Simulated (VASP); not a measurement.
Here is a VASP 6.6.1 calculation.

Contents of INCAR:

```
PREC     = Accurate       # precision mode
ENCUT    = 600            # plane-wave cutoff, eV
EDIFF    = 1E-6           # SCF threshold, eV
ISMEAR   = -1             # smearing method
SIGMA    = 0.15           # smearing width, eV
LREAL    = False          # projectors in reciprocal space
LASPH    = True           # aspherical terms in the spheres
NELM     = 100            # most SCF steps
ALGO     = Fast           # electronic algorithm
ISIF     = 3              # what is computed and relaxed
LWAVE    = False          # write WAVECAR
LCHARG   = False          # write CHGCAR
IBRION   = 2              # ionic algorithm
NSW      = 80             # ionic steps
EDIFFG   = -0.001         # ionic threshold
```

File KPOINTS:

```
regular mesh
0
Gamma
  16 16 14
```

POSCAR

```
Ga
1.0
    1.3494283346     -3.8941617471      0.0000000000
    1.3494283346      3.8941617471      0.0000000000
    0.0000000000      0.0000000000      3.2937486570
Ga
2
Direct
    0.8662689511      0.1337310489      0.2500000000
    0.1337310489      0.8662689511      0.7500000000
```

Potentials or basis: VASP PAW LDA potentials, release 64 (Ga_d).

Command:

```bash
$ cat potpaw_LDA.64/Ga_d/POTCAR > POTCAR
$ mpirun -np 1 vasp_std > vasp.out
```

**Question.** Estimate the relaxed volume.

**Answer.** 17.37 Å³/atom.

**Question.** Estimate the space group after relaxing (to 0.1 Å).

**Answer.** Cmcm (No. 63).

**Question.** Predict the relaxed cell.

**Answer.** a = 4.137 Å, b = 4.137 Å, c = 3.288 Å, α = 90.00°, β = 90.00°, γ = 141.88°.

**Question.** Estimate the band gap on the k mesh.

**Answer.** Zero (bands 13 and 14 overlap by 8.78 eV).

Final structure:
```
Ga
1.0
     1.35113   -3.91057    0.00000
     1.35113    3.91057    0.00000
     0.00000    0.00000    3.28801
Ga
2
Direct
  0.86636 0.13364 0.25000
  0.13364 0.86636 0.75000
```

Cost: the LDA cell relaxation behind this (2 atoms in its input) took 67 min (wall time) on one MPI rank of AMD EPYC 9R45 (Zen 5). The host was shared with other jobs.
